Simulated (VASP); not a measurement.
A run of VASP 6.6.1:

Contents of INCAR:

```
SYSTEM = Ga
PREC = Accurate
ENCUT = 400
EDIFF = 1E-8
ISMEAR = -1
SIGMA = 0.03
LREAL = .False.
LASPH = .True.
NELM = 120
ALGO = Normal
ISIF = 2
LWAVE = .False.
LCHARG = .False.
GGA = PS
LEFG = .True.
NBANDS = 12
GGA_COMPAT = .False.
```

Contents of KPOINTS:

```
regular mesh
0
Gamma
  16 16 16
  0 0 0
```

POSCAR

```
Ga
1.0
   -1.4040000000      1.4040000000      2.2512900000
    1.4040000000     -1.4040000000      2.2512900000
    1.4040000000      1.4040000000     -2.2512900000
Ga
1
Direct
    0.0000000000      0.0000000000      0.0000000000
```

Potentials or basis: VASP PAW PBE potentials, release 64 (Ga_d).

Run with:

```sh
$ cat potpaw_PBE.64/Ga_d/POTCAR > POTCAR
$ mpirun -np 1 vasp_std > vasp.out
```

Hardware: 1 thread of Intel(R) Xeon(R) Processor (Emerald Rapids), on a shared host.

Problem. How long does it take, and how much memory?

Solution. Run time: 45 s on 1 thread of Intel(R) Xeon(R) Processor (Emerald Rapids), on a shared host, peak memory 0.16 GiB. Counts: scf iterations 13, k points 349.
